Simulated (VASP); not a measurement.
A run of VASP 6.6.1:

Contents of INCAR:

```
ALGO     = Normal         # electronic algorithm
EDIFF    = 1E-7           # SCF threshold, eV
ENCUT    = 520            # plane-wave cutoff, eV
GGA      = PE             # functional
ISIF     = 2              # what is computed and relaxed
ISMEAR   = -1             # smearing method
IVDW     = 12             # dispersion correction
LASPH    = True           # aspherical terms in the spheres
LCHARG   = False          # write CHGCAR
LREAL    = Auto         
LWAVE    = False          # write WAVECAR
NBANDS   = 48             # bands
NELM     = 100            # most SCF steps
PREC     = Accurate       # precision mode
SIGMA    = 0.02           # smearing width, eV
```

File KPOINTS:

```
k-points
0
Gamma
  2 2 2
```

POSCAR

```
Si
1.0
    0.0000000000      5.4300000000      5.4300000000
    5.4300000000      0.0000000000      5.4300000000
    5.4300000000      5.4300000000      0.0000000000
Si
17
Direct
    0.0296040516      0.0468600368     -0.0312799263
    0.0654696133     -0.2261878453      0.6190976059
   -0.0068416206      0.1914456722      0.4652946593
    0.2743370166      0.0789779006      0.6375046041
    0.0197237569      0.5225414365     -0.0368139963
    0.0997974217      0.6126519337      0.1632596685
   -0.2376979742      0.6093370166      0.5042541436
    0.0847513812      0.4297974217      0.6133885820
    0.4789502762      0.0425598527     -0.0147882136
    0.6633609576      0.1825690608      0.0315377532
    0.7350460405     -0.0171823204      0.3980662983
    0.5404327808      0.1951289134      0.6155156538
    0.4761049724      0.5321086556      0.0063812155
    0.6462338858      0.6747974217      0.0647053407
    0.4581399632      0.5635727440      0.4365377532
    0.3687937385      0.7263443831      0.6917219153
    1.1120073665      0.1576427256      0.1495580110
```

Potentials or basis: VASP PAW PBE potentials, release 64 (Si).

Launch:

```sh
$ cat potpaw_PBE.64/Si/POTCAR > POTCAR
$ mpirun -np 1 vasp_std > vasp.out
```

Hardware: 1 thread of Intel(R) Xeon(R) Platinum 8259CL CPU @ 2.50GHz (Skylake/Cascade Lake) (shared host).

Estimate the wall time of this run.

It took 4.1 min on 1 thread of Intel(R) Xeon(R) Platinum 8259CL CPU @ 2.50GHz (Skylake/Cascade Lake) (shared host), peak memory 0.46 GiB. Counts: scf iterations 14, k points 8.
